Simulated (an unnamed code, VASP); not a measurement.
# CuNi2 in VASP and in the unnamed code

The input INCAR:

```
SYSTEM = CuNi2
  ALGO = Fast
  EDIFF = 1E-6
  EDIFFG = -0.04
  ENCUT = 600
  GGA = PE
  IBRION = 2
  ISIF = 3
  ISMEAR = 0
  ISPIN = 2
  LASPH = .TRUE.
  LCHARG = .FALSE.
  LMAXMIX = 4
  LORBIT = 11
  LREAL = .FALSE.
  LWAVE = .FALSE.
  MAGMOM = 0 0 2 2 2 2
  NELM = 150
  NSW = 90
  PREC = Accurate
  SIGMA = 0.1
```

KPOINTS

```
k-points
0
G
  6 6 4
  0 0 0
```

Contents of POSCAR:

```
CuNi2
1.0
    4.3659707900      0.0000000000      0.0000000000
   -2.1829853900      3.7810416200      0.0000000000
    0.0000000000      0.0000000000      3.9825327900
Cu Ni
2 4
Direct
    0.6666666700      0.3333333300      0.0000000000
    0.3333333300      0.6666666700      0.0000000000
    0.0000000000      0.0000000000      0.0000000000
    0.0000000000      0.3333333300      0.5000000000
    0.6666666700      0.6666666700      0.5000000000
    0.3333333300      0.0000000000      0.5000000000
```

Input for the unnamed code:

```yaml
crystal:
  lattice:
    - [4.36597079, 0.0, 0.0]
    - [-2.18298539, 3.78104162, 0.0]
    - [0.0, 0.0, 3.98253279]
  atoms:
    - { symbol: Cu, position: [0.66666667, 0.33333333, 0.0] }
    - { symbol: Cu, position: [0.33333333, 0.66666667, 0.0] }
    - { symbol: Ni, position: [0.0, 0.0, 0.0], spin: 2.0 }
    - { symbol: Ni, position: [0.0, 0.33333333, 0.5], spin: 2.0 }
    - { symbol: Ni, position: [0.66666667, 0.66666667, 0.5], spin: 2.0 }
    - { symbol: Ni, position: [0.33333333, 0.0, 0.5], spin: 2.0 }
basis:
  ecutwfc: 420
kpoints:
  mp_grid: { grid: [6, 6, 4] }
hamiltonian:
  xc: pbe
scf:
  occupations: { method: gaussian, width: 0.1 }
  lower_state_search: "off"
output:
  forces: true
  stress: true
  eigenvalues: true
  populations: true
magnetization:
  spin_polarized: true
relax:
  adjacent_minimum: "off"
  f_tol: 0.04
  max_steps: 70
  cell: { stress_tol: 0.4 }
```

Alike in both runs: task relaxation of cell and atoms; functional PBE; k mesh 6 × 6 × 4; occupations gaussian, width 0.1 eV; collinear spin.

|  | VASP | unnamed code |
| --- | --- | --- |
| version | VASP 6.6.1 | unnamed code |
| potentials or method | VASP PAW PBE potentials, release 64 (Cu, Ni) | scalar-relativistic, plane waves, PAW |
| plane-wave cutoff (eV) | 600 | 420 |
| valence electrons in the cell | 62 | 110 |

VASP gave:

```
gap on the k mesh at the Fermi level, each at its own relaxed structure (eV)  : none
net moment per atom (μB)                                                      : 0.27
size of the moment on the site where the two differ most (μB)                 : 0.36
relaxed volume (Å³/atom)                                                      : 11.22
relaxed length of the cell vector where the two differ most in proportion (Å) : 4.139
```

What did the unnamed code give for the same quantities?

gap on the k mesh at the Fermi level, each at its own relaxed structure (eV): none; net moment per atom (μB): 0.28; size of the moment on the site where the two differ most (μB): 0.39; relaxed volume (Å³/atom): 11.21; relaxed length of the cell vector where the two differ most in proportion (Å): 4.133.

Site moments also hang on the region over which each program counts them. A gap of «none» marks a metal or a gap that the smearing closes. VASP's potentials hold 62 valence electrons a cell and the unnamed code's 110, so a difference there can come from the potentials and not from the codes.

The k mesh is coarse, so the values compare programs but aren't converged.

Cost of the runs:

|  | VASP | unnamed code |
| --- | --- | --- |
| wall time | not given | 77 s |
| run on | 1 core | 4 threads |
| processor | Intel Xeon 8259CL | AMD EPYC (Zen 3) |
| launch command | `mpirun -np 1 vasp_std > vasp.out` | `dft run input.yaml --threads 4 --pin off --max-ram 8192MiB --backend cpu --events-out ev --progress --plain --runs-dir out` |

Each run was timed once on a host shared with other jobs, which can slow it. The unnamed code's time covers its whole relaxation, of 4 steps. The unnamed code was a development build. These times show the scale of the cost.
